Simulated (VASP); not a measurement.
# CmAs (R-3m) in VASP: further runs, part 2 of 3

VASP 6.6.1. Earlier steps stand in the parts before.

## Step 3: Single point, PBEsol, collinear spin (24.64 Å³/atom)

File INCAR:

```
SYSTEM = CmAs
PREC = Accurate ; ENCUT = 520
EDIFF = 1E-6 ; ISMEAR = 0
SIGMA = 0.05 ; LREAL = .FALSE.
LASPH = .TRUE. ; NELM = 150
ALGO = Normal ; ISIF = 2
LWAVE = .FALSE. ; LCHARG = .TRUE.
ISPIN = 2 ; MAGMOM = 7.32 0
LORBIT = 11 ; LMAXMIX = 6
GGA = PS ; LELF = .TRUE.
LVHAR = .TRUE. ; NBANDS = 22
```

File KPOINTS:

```
Automatic mesh
0
G
  10 10 10
  0 0 0
```

File POSCAR:

```
CmAs
1.0
    2.0578044366      1.1880739454      3.3588831957
   -2.0578044366      1.1880739454      3.3588831957
    0.0000000000     -2.3761478908      3.3588831957
Cm As
1 1
Direct
    0.5000000000      0.5000000000      0.5000000000
    0.0000000000      0.0000000000      0.0000000000
```

Potentials or basis: VASP PAW PBE potentials, release 64 (Cm, As).

Started as:

```bash
cat potpaw_PBE.64/Cm/POTCAR potpaw_PBE.64/As/POTCAR > POTCAR
mpirun -np 1 vasp_std > vasp.out
```

OUTCAR:

```text
SYSTEM = CmAs
   PREC = Accurate
   ENCUT = 520
   EDIFF = 1E-6
   ISMEAR = 0
   LREAL = .FALSE.
   LASPH = .TRUE.
   NELM = 150
   ISIF = 2
   ISPIN = 2
   LORBIT = 11
   GGA = PS

 ion  position               nearest neighbor table
   1  0.500  0.500  0.500-   2 2.91   2 2.91   2 2.91   2 2.91   2 2.91   2 2.91
   2  0.000  0.000  0.000-   1 2.91   1 2.91   1 2.91   1 2.91   1 2.91   1 2.91

  LATTYP: Found a trigonal (rhomboedric) cell.
 ALAT       =     4.1143863602
 COS(alpha) =     0.4997028246

  Lattice vectors:

 A1 = (   2.0578044366,   1.1880739454,   3.3588831957)
 A2 = (  -2.0578044366,   1.1880739454,   3.3588831957)
 A3 = (   0.0000000000,  -2.3761478908,   3.3588831957)

Analysis of symmetry for initial positions (statically):
=====================================================================
 Subroutine PRICEL returns:
 Original cell was already a primitive cell.

 Routine SETGRP: Setting up the symmetry group for a
[... 790 lines left out ...]

 [... further k-points ...]

 spin component 2

 k-point     1 :       0.0000    0.0000    0.0000
  band No.  band energies     occupation
      1     -40.3710      1.00000
      2     -11.0537      1.00000
      3     -11.0537      1.00000
      4     -11.0533      1.00000
      5      -3.5404      1.00000
      6       6.9721      1.00000
[... 589 lines left out ...]
     21      15.5483      0.00000
     22      18.5430      0.00000

 [... further k-points ...]
[... 5 lines left out ...]
  --------------------------------------------------------------------------------------
  -------------------------------------------------------------------------------------
  Total       -0.1577473     -0.1577473     -0.1494561      0.0000000      0.0000000     -0.0000000
  in kB       -5.1295438     -5.1295438     -4.8599359      0.0000000      0.0000000     -0.0000000
  external PRESSURE =      -5.0396745 kB  Pullay stress =       0.0000000 kB

 VOLUME and BASIS-vectors are now :
 -----------------------------------------------------------------------------
  energy-cutoff  :      520.00
  volume of cell :       49.27
      direct lattice vectors                 reciprocal lattice vectors
     2.057804437  1.188073945  3.358883196     0.242977414  0.140283075  0.099239335
    -2.057804437  1.188073945  3.358883196    -0.242977414  0.140283075  0.099239335
     0.000000000 -2.376147891  3.358883196     0.000000000 -0.280566150  0.099239335

 POSITION                                       TOTAL-FORCE (eV/Angst)
 -----------------------------------------------------------------------------------
      0.00000      0.00000      5.03832        -0.000000      0.000000      0.000000
      0.00000      0.00000      0.00000         0.000000     -0.000000     -0.000000
 -----------------------------------------------------------------------------------
    total drift:                               -0.000000      0.000000     -0.000000

  FREE ENERGIE OF THE ION-ELECTRON SYSTEM (eV)
  ---------------------------------------------------
  free  energy   TOTEN  =       -25.8799075555 eV

  energy  without entropy=      -25.8795397716  energy(sigma->0) =      -25.87972366

 total charge

# of ion       s       p       d       f       tot
--------------------------------------------------
    1        2.159   6.236   0.797   6.972  16.164
    2        1.214   1.643   0.023   0.000   2.880
--------------------------------------------------
tot          3.373   7.879   0.820   6.972  19.044

 magnetization (x)

# of ion       s       p       d       f       tot
--------------------------------------------------
    1        0.017  -0.100   0.165   6.626   6.708
    2       -0.012  -0.090   0.010   0.000  -0.091
--------------------------------------------------
tot          0.006  -0.190   0.175   6.626   6.617
```

Run time: 5.2 min. Hardware: 1 thread of Intel Xeon Platinum 8259CL at 2.50GHz (Skylake/Cascade Lake), shared host; peak memory 0.38 GiB.

Results:

- Free energy: -25.8799 eV
- Pressure: -0.5 GPa
- Net moment: 6.93 μB per cell
- Site moments: Cm +6.71; As -0.09 μB
- Valence electrons inside the program's atomic spheres: Cm 16.16; As 2.88

Caveat: the magnetic or orbital state may not be the lowest; the PAW data sets were made with another functional, which shifts forces and pressure a little; spin-orbit coupling is left out, which moves the levels of the heavy elements.

## Step 4: Relaxation of shape and atoms at fixed volume, PBEsol, collinear spin (24.72 Å³/atom)

This run uses another cell than the first one, of 24.72 Å³/atom.

File INCAR:

```
PREC     = Accurate       # precision mode
ENCUT    = 600            # plane-wave cutoff, eV
EDIFF    = 1E-6           # SCF threshold, eV
ISMEAR   = 0              # smearing method
SIGMA    = 0.05           # smearing width, eV
LREAL    = F              # projectors in reciprocal space
LASPH    = T              # aspherical terms in the spheres
NELM     = 150            # most SCF steps
ALGO     = Normal         # electronic algorithm
ISIF     = 4              # what is computed and relaxed
LWAVE    = F              # write WAVECAR
LCHARG   = F              # write CHGCAR
ISPIN    = 2              # spin polarisation
MAGMOM   = 7.32 0         # initial moments
LORBIT   = 11             # projections on sites
LMAXMIX  = 6              # l up to which the mixer works
GGA      = PS             # functional
IBRION   = 2              # ionic algorithm
NSW      = 60             # ionic steps
EDIFFG   = -0.01          # ionic threshold
```

File KPOINTS:

```
Automatic mesh
0
Gamma
  10 10 10
```

File POSCAR:

```
CmAs
1.0
    2.0601141601      1.1894074649      3.3626532777
   -2.0601141601      1.1894074649      3.3626532777
    0.0000000000     -2.3788149299      3.3626532777
Cm As
1 1
Direct
    0.5000000000      0.5000000000      0.5000000000
    0.0000000000      0.0000000000      0.0000000000
```

Potentials or basis: VASP PAW PBE potentials, release 64 (Cm, As).

Started as:

```bash
cat potpaw_PBE.64/Cm/POTCAR potpaw_PBE.64/As/POTCAR > POTCAR
mpirun -np 1 vasp_std > vasp.out
```

OUTCAR:

```text
PREC = Accurate
   ENCUT = 600
   EDIFF = 1E-6
   ISMEAR = 0
   LREAL = F
   LASPH = T
   NELM = 150
   ISIF = 4
   ISPIN = 2
   LORBIT = 11
   GGA = PS
   IBRION = 2
   NSW = 60
   EDIFFG = -0.01

 ion  position               nearest neighbor table
   1  0.500  0.500  0.500-   2 2.91   2 2.91   2 2.91   2 2.91   2 2.91   2 2.91
   2  0.000  0.000  0.000-   1 2.91   1 2.91   1 2.91   1 2.91   1 2.91   1 2.91

  LATTYP: Found a trigonal (rhomboedric) cell.
 ALAT       =     4.1190044351
 COS(alpha) =     0.4997028246

  Lattice vectors:

 A1 = (   2.0601141601,   1.1894074649,   3.3626532777)
 A2 = (  -2.0601141601,   1.1894074649,   3.3626532777)
 A3 = (   0.0000000000,  -2.3788149299,   3.3626532777)

Analysis of symmetry for initial positions (statically):
=====================================================================
 Subroutine PRICEL returns:
 Original cell was already a primitive cell.

 Routine SETGRP: Setting up the symmetry group for a
 trigonal (rhombohedral) supercell.

 Subroutine GETGRP returns: Found 12 space group operations
 (whereof 12 operations were pure point group operations)
 out of a pool of 12 trial point group operations.

The static configuration has the point symmetry D_3d.

Analysis of symmetry for dynamics (positions and initial velocities):
=====================================================================
 Subroutine PRICEL returns:
 Original cell was already a primitive cell.

 Routine SETGRP: Setting up the symmetry group for a
 trigonal (rhombohedral) supercell.

 Subroutine GETGRP returns: Found 12 space group operations
 (whereof 12 operations were pure point group operations)
 out of a pool of 12 trial point group operations.

The dynamic configuration has the point symmetry D_3d.

Analysis of structural, dynamic, and magnetic symmetry:
=====================================================================
 Subroutine PRICEL returns:
 Original cell was already a primitive cell.

 Routine SETGRP: Setting up the symmetry group for a
 trigonal (rhombohedral) supercell.

 Subroutine GETGRP returns: Found 12 space group operations
 (whereof 12 operations were pure point group operations)
 out of a pool of 12 trial point group operations.

The overall configuration has the point symmetry D_3d.

 Subroutine INISYM returns: Found 12 space group operations
 (whereof 12 operations are pure point group operations),
 and found     1 'primitive' translations

----------------------------------------------------------------------------------------

                                     Primitive cell

  volume of cell :      49.4374

  direct lattice vectors                    reciprocal lattice vectors
     2.060114160  1.189407465  3.362653278     0.242704996  0.140125795  0.099128071
    -2.060114160  1.189407465  3.362653278    -0.242704996  0.140125795  0.099128071
     0.000000000 -2.378814930  3.362653278     0.000000000 -0.280251590  0.099128071

  length of vectors
[... 65 lines left out ...]
   number of dos      NEDOS =    301   number of ions     NIONS =      2
   total plane-waves  NPLWV =  46656
   dimension x,y,z NGX =    36 NGY =   36 NGZ =   36
   dimension x,y,z NGXF=    72 NGYF=   72 NGZF=   72
   ions per type =               1   1
   NGX,Y,Z   is equivalent  to a cutoff of  14.53, 14.53, 14.53 a.u.
   NGXF,Y,Z  is equivalent  to a cutoff of  29.06, 29.06, 29.06 a.u.
 SYSTEM =  unknown system
   PREC   = accura    normal or accurate (medium, high low for compatibility)
   ISTART =      0    job   : 0-new  1-cont  2-samecut
   ICHARG =      2    charge: 1-file 2-atom 10-const
   ISPIN  =      2    spin polarized calculation?
   LNONCOLLINEAR =      F non collinear calculations
   LSORBIT =      F    spin-orbit coupling
   LASPH  =      T    aspherical Exc in radial PAW
   ENCUT  =  600.0 eV  44.10 Ry    6.64 a.u.   8.23  8.23  8.23*2*pi/ulx,y,z
   NELM   =    150;   NELMIN=  2; NELMDL= -5     # of ELM steps
   EDIFF  = 0.1E-05   stopping-criterion for ELM
   LREAL  =      F    real-space projection
   EDIFFG = -.1E-01   stopping-criterion for IOM
   NSW    =     60    number of steps for IOM
   IBRION =      2    ionic relax: 0-MD 1-quasi-New 2-CG
   NFREE  =      1    steps in history (QN), initial steepest desc. (CG)
   ISIF   =      4    stress and relaxation
   ISYM   =      2    0-nonsym 1-usesym 2-fastsym
   POTIM  = 0.5000    time-step for ionic-motion
   TEBEG  =    0.0;   TEEND  =   0.0 temperature during run
   PSTRESS=    0.0 pullay stress
   NELECT =      23.0000    total number of electrons
   NUPDOWN=      -1.0000    fix difference up-down
   EMIN   =  10.00;   EMAX   =-10.00  energy-range for DOS
[... 5 lines left out ...]
     AMIX     =   0.40;   BMIX     =  1.00
     AMIX_MAG =   1.60;   BMIX_MAG =  1.00
  volume/ion in A,a.u.               =      24.72       166.81
  Fermi-wavevector in a.u.,A,eV,Ry     =   1.268525  2.397165 21.893890  1.609156
  Thomas-Fermi vector in A             =   2.401615
   LORBIT       =     11    0 simple, 1 ext, 2 COOP (PROOUT), +10 PAW based schemes
   GGA     = PS    functional components
   LHFCALC =     F    Hartree Fock is set to
   AEXX    =    0.0000 exact exchange contribution
   IVDW    =     0    specifies the selected vdW correction
   LEPSILON=     F    determine dielectric tensor
   LRPA    =     F    only Hartree local field effects (RPA)
 conjugate gradient relaxation of ions
 spin polarized calculation
 Gauss-broadening in eV      SIGMA  =   0.05
  energy-cutoff  :      600.00
  volume of cell :       49.44
 maximum number of plane-waves:      1676
 NGX is ok and might be reduce to    36
   NGX = 17   NGY = 17   NGZ = 17

 number of electron      23.0000000 magnetization       6.9315740

 Free energy of the ion-electron system (eV)
  ---------------------------------------------------
  ext. energy  EPLUGINS =         0.00000000
  ---------------------------------------------------
  free energy    TOTEN  =       -25.88050806 eV

  energy without entropy =      -25.88014479  energy(sigma->0) =      -25.88032643

 E-fermi :   7.7459     XC(G=0): -10.8793

 val. band max:        7.7167536782   @ k =   0.2000   0.2000  -0.0000
 cond. band min:       7.7729156542   @ k =   0.3000   0.3000  -0.0000
 fundamental gap:      0.0561619760
 Fermi energy:         7.7459196123

 spin component 1

 k-point     1 :       0.0000    0.0000    0.0000
  band No.  band energies     occupation
      1     -44.0345      1.00000
      2     -13.7478      1.00000
      3     -13.7478      1.00000
      4     -13.7475      1.00000
      5      -3.6444      1.00000
      6       4.7275      1.00000
[... 517 lines left out ...]
     18      11.8074      0.00000
     19      12.7095      0.00000

 [... further k-points ...]

 spin component 2

 k-point     1 :       0.0000    0.0000    0.0000
  band No.  band energies     occupation
      1     -40.4112      1.00000
      2     -11.0939      1.00000
      3     -11.0939      1.00000
      4     -11.0935      1.00000
      5      -3.5618      1.00000
      6       6.9401      1.00000
[... 517 lines left out ...]
     18      12.7552      0.00000
     19      14.0700      0.00000

 [... further k-points ...]
[... 5 lines left out ...]
  --------------------------------------------------------------------------------------
  -------------------------------------------------------------------------------------
  Total       -0.2138926     -0.2138926     -0.2056450      0.0000000      0.0000000      0.0000000
  in kB       -6.9318806     -6.9318806     -6.6645899      0.0000000      0.0000000      0.0000000
  external PRESSURE =      -6.8427837 kB  Pullay stress =       0.0000000 kB

 VOLUME and BASIS-vectors are now :
 -----------------------------------------------------------------------------
  energy-cutoff  :      600.00
  volume of cell :       49.44
      direct lattice vectors                 reciprocal lattice vectors
     2.060114160  1.189407465  3.362653278     0.242704996  0.140125795  0.099128071
    -2.060114160  1.189407465  3.362653278    -0.242704996  0.140125795  0.099128071
     0.000000000 -2.378814930  3.362653278     0.000000000 -0.280251590  0.099128071

 POSITION                                       TOTAL-FORCE (eV/Angst)
 -----------------------------------------------------------------------------------
      0.00000     -0.00000      5.04398         0.000000      0.000000     -0.000000
      0.00000      0.00000      0.00000        -0.000000      0.000000      0.000000
 -----------------------------------------------------------------------------------
    total drift:                               -0.000000     -0.000000      0.000000

  FREE ENERGIE OF THE ION-ELECTRON SYSTEM (eV)
  ---------------------------------------------------
  free  energy   TOTEN  =       -25.8805080591 eV

  energy  without entropy=      -25.8801447948  energy(sigma->0) =      -25.88032643

 reached required accuracy - stopping structural energy minimisation

 total charge

# of ion       s       p       d       f       tot
--------------------------------------------------
    1        2.159   6.234   0.792   6.973  16.158
    2        1.214   1.641   0.023   0.000   2.878
--------------------------------------------------
tot          3.372   7.875   0.815   6.973  19.035

 magnetization (x)

# of ion       s       p       d       f       tot
--------------------------------------------------
    1        0.018  -0.101   0.165   6.628   6.710
    2       -0.012  -0.089   0.010   0.000  -0.091
--------------------------------------------------
tot          0.006  -0.190   0.175   6.628   6.619
```

It took 8.9 min on 1 thread of AMD EPYC 9R45 (Zen 5), shared host; peak memory 0.41 GiB.

What came out:

* Free energy: -25.8805 eV
* Pressure after relaxing: -0.7 GPa
* Net moment: 6.93 μB per cell
* Site moments: Cm +6.71; As -0.09 μB
* Valence electrons inside the program's atomic spheres: Cm 16.16; As 2.88

Final structure:
```
CELL_PARAMETERS angstrom
2.06011 1.18941 3.36265
-2.06011 1.18941 3.36265
0.00000 -2.37881 3.36265
ATOMIC_POSITIONS crystal
Cm 0.50000 0.50000 0.50000
As 0.00000 0.00000 0.00000
```

Caveat: the magnetic or orbital state may not be the lowest; the PAW data sets were made with another functional, which shifts forces and pressure a little; spin-orbit coupling is left out, which moves the levels of the heavy elements.

[end of part 2 of 3]
